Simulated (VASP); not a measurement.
# Pt (Fm-3m) in VASP: single point with PBE

Aim: the single point of Pt with PBE.

All numbers are computed with VASP 6.6.1; they aren't measurements. Logs are shortened: lines on timing, memory, paths and dates and some standing lists are left out, and cuts for length are marked.

**1. The cell of the first run**

Symmetry: Fm-3m, No. 225, cubic system. Conventional cell: a = 3.943 Å, b = 3.943 Å, c = 3.943 Å, α = 90.00°, β = 90.00°, γ = 90.00°. Within 3.7 Å of Pt (site symmetry m-3m) lie 12 Pt at 2.79 Å.

**2. Single point, PBE**

File INCAR:

```
SYSTEM = Pt
ALGO = Normal ; EDIFF = 1E-6
ENCUT = 500 ; GGA = PE
GGA_COMPAT = .False. ; ISIF = 2
ISMEAR = 0 ; LASPH = .True.
LCHARG = .False. ; LREAL = .False.
LWAVE = .False. ; NBANDS = 11
NELM = 120 ; PREC = Accurate
SIGMA = 0.1
```

File KPOINTS:

```
k-points
0
Gamma
  8 8 8
  0 0 0
```

File POSCAR:

```
Pt
1.0
    0.0000000000      1.9715751809      1.9715751809
    1.9715751809      0.0000000000      1.9715751809
    1.9715751809      1.9715751809      0.0000000000
Pt
1
Direct
    0.0000000000      0.0000000000      0.0000000000
```

Potentials or basis: VASP PAW PBE potentials, release 64 (Pt).

Command:

```sh
> cat potpaw_PBE.64/Pt/POTCAR > POTCAR
> mpirun -np 1 vasp_std > vasp.out
```

OUTCAR:

```text
SYSTEM = Pt
   EDIFF = 1E-6
   ENCUT = 500
   GGA = PE
   ISIF = 2
   ISMEAR = 0
   LASPH = .True.
   LREAL = .False.
   NELM = 120
   PREC = Accurate

 ion  position               nearest neighbor table
   1  0.000  0.000  0.000-

  LATTYP: Found a face centered cubic cell.
 ALAT       =     3.9431503618

  Lattice vectors:

 A1 = (   0.0000000000,   1.9715751809,   1.9715751809)
 A2 = (   1.9715751809,   0.0000000000,   1.9715751809)
 A3 = (   1.9715751809,   1.9715751809,   0.0000000000)

Analysis of symmetry for initial positions (statically):
=====================================================================
 Subroutine PRICEL returns:
 Original cell was already a primitive cell.

 Routine SETGRP: Setting up the symmetry group for a
 face centered cubic supercell.

 Subroutine GETGRP returns: Found 48 space group operations
 (whereof 48 operations were pure point group operations)
 out of a pool of 48 trial point group operations.

The static configuration has the point symmetry O_h .

Analysis of symmetry for dynamics (positions and initial velocities):
=====================================================================
 Subroutine PRICEL returns:
 Original cell was already a primitive cell.

 Routine SETGRP: Setting up the symmetry group for a
 face centered cubic supercell.

 Subroutine GETGRP returns: Found 48 space group operations
 (whereof 48 operations were pure point group operations)
 out of a pool of 48 trial point group operations.

The dynamic configuration has the point symmetry O_h .

 Subroutine INISYM returns: Found 48 space group operations
 (whereof 48 operations are pure point group operations),
 and found     1 'primitive' translations

----------------------------------------------------------------------------------------

                                     Primitive cell

  volume of cell :      15.3275

  direct lattice vectors                    reciprocal lattice vectors
     0.000000000  1.971575181  1.971575181    -0.253604329  0.253604329  0.253604329
     1.971575181  0.000000000  1.971575181     0.253604329 -0.253604329  0.253604329
     1.971575181  1.971575181  0.000000000     0.253604329  0.253604329 -0.253604329

  length of vectors
     2.788228360  2.788228360  2.788228360     0.439255582  0.439255582  0.439255582

[... 82 lines left out ...]
   IBRION =     -1    ionic relax: 0-MD 1-quasi-New 2-CG
   NFREE  =      0    steps in history (QN), initial steepest desc. (CG)
   ISIF   =      2    stress and relaxation
   ISYM   =      2    0-nonsym 1-usesym 2-fastsym
   POTIM  = 0.5000    time-step for ionic-motion
   TEBEG  =    0.0;   TEEND  =   0.0 temperature during run
   PSTRESS=    0.0 pullay stress
   NELECT =      10.0000    total number of electrons
   NUPDOWN=      -1.0000    fix difference up-down
   EMIN   =  10.00;   EMAX   =-10.00  energy-range for DOS
   EFERMI =   0.00;   METHOD = LEGACY
   ISMEAR =     0;   SIGMA  =   0.10  broadening in eV -4-tet -1-fermi 0-gaus
   EFERMI_NEDOS =   21; number of points for ismear=-14 and -15
   IALGO  =     38    algorithm
   IMIX   =      4    mixing-type and parameters
     AMIX     =   0.40;   BMIX     =  1.00
     AMIX_MAG =   1.60;   BMIX_MAG =  1.00
  volume/ion in A,a.u.               =      15.33       103.43
  Fermi-wavevector in a.u.,A,eV,Ry     =   1.419880  2.683183 27.430132  2.016058
  Thomas-Fermi vector in A             =   2.540854
   LORBIT       =      0    0 simple, 1 ext, 2 COOP (PROOUT), +10 PAW based schemes
   GGA     = PE    functional components
   LHFCALC =     F    Hartree Fock is set to
   AEXX    =    0.0000 exact exchange contribution
   IVDW    =     0    specifies the selected vdW correction
   LEPSILON=     F    determine dielectric tensor
   LRPA    =     F    only Hartree local field effects (RPA)
 non-spin polarized calculation
 Gauss-broadening in eV      SIGMA  =   0.10
  energy-cutoff  :      500.00
  volume of cell :       15.33
 maximum number of plane-waves:       399
   NGX = 11   NGY = 11   NGZ = 11

 number of electron      10.0000002 magnetization

 Free energy of the ion-electron system (eV)
  ---------------------------------------------------
  ext. energy  EPLUGINS =         0.00000000
  ---------------------------------------------------
  free energy    TOTEN  =        -6.08328092 eV

  energy without entropy =       -6.07409156  energy(sigma->0) =       -6.07868624

 E-fermi :  10.8848     XC(G=0): -13.4007

 val. band max:       10.7492019054   @ k =  -0.3750   0.3750   0.0000
 cond. band min:      10.8901815515   @ k =  -0.2500   0.1250   0.0000
 fundamental gap:      0.1409796461
 Fermi energy:        10.8847741475

 k-point     1 :       0.0000    0.0000    0.0000
  band No.  band energies     occupation
      1       0.9207      2.00000
      2       7.2368      2.00000
      3       7.2368      2.00000
      4       7.2368      2.00000
      5       9.3289      2.00000
      6       9.3289      2.00000
      7      25.6450      0.00000
      8      30.5168      0.00000
      9      30.5168      0.00000
     10      30.5168      0.00000
     11      35.8108      0.00000
[... 309 lines left out ...]
 k-point    24 :      -0.3750    0.2500    0.1250
  band No.  band energies     occupation
      1       5.0380      2.00000
      2       6.2443      2.00000
      3       7.5794      2.00000
      4       8.3106      2.00000
      5      10.7314      1.96988
      6      15.3244      0.00000
      7      16.3569      0.00000
      8      25.5210      0.00000
      9      25.9444      0.00000
     10      30.0288      0.00000
     11      36.9675      0.00000

 [... further k-points ...]

------------------------ aborting loop because EDIFF is reached ----------------------------------------

  FORCE on cell =-STRESS in cart. coord.  units (eV):
  Direction    XX          YY          ZZ          XY          YZ          ZX
  --------------------------------------------------------------------------------------
  -------------------------------------------------------------------------------------
  Total        0.3995669      0.3995669      0.3995669      0.0000000      0.0000000      0.0000000
  in kB       41.7666894     41.7666894     41.7666894      0.0000000      0.0000000      0.0000000
  external PRESSURE =      41.7666894 kB  Pullay stress =       0.0000000 kB

 VOLUME and BASIS-vectors are now :
 -----------------------------------------------------------------------------
  energy-cutoff  :      500.00
  volume of cell :       15.33
      direct lattice vectors                 reciprocal lattice vectors
     0.000000000  1.971575181  1.971575181    -0.253604329  0.253604329  0.253604329
     1.971575181  0.000000000  1.971575181     0.253604329 -0.253604329  0.253604329
     1.971575181  1.971575181  0.000000000     0.253604329  0.253604329 -0.253604329

 POSITION                                       TOTAL-FORCE (eV/Angst)
 -----------------------------------------------------------------------------------
      0.00000      0.00000      0.00000         0.000000      0.000000      0.000000
 -----------------------------------------------------------------------------------
    total drift:                                0.000000     -0.000000     -0.000000

  FREE ENERGIE OF THE ION-ELECTRON SYSTEM (eV)
  ---------------------------------------------------
  free  energy   TOTEN  =        -6.0832809186 eV

  energy  without entropy=       -6.0740915559  energy(sigma->0) =       -6.07868624
```

Run time: 4.7 s. Hardware: 1 thread of Intel Xeon (Emerald Rapids), shared host; peak memory 0.12 GiB.

What came out:

- Free energy: -6.0833 eV
- Pressure: 4.2 GPa
- Band gap on the k mesh: zero (bands 5 and 6 overlap by 2.16 eV)

Caveat: the cell stands under pressure; spin-orbit coupling is left out, which moves the levels of the heavy elements.

The gap in the log of VASP goes by the Fermi energy; the results here count the filled bands.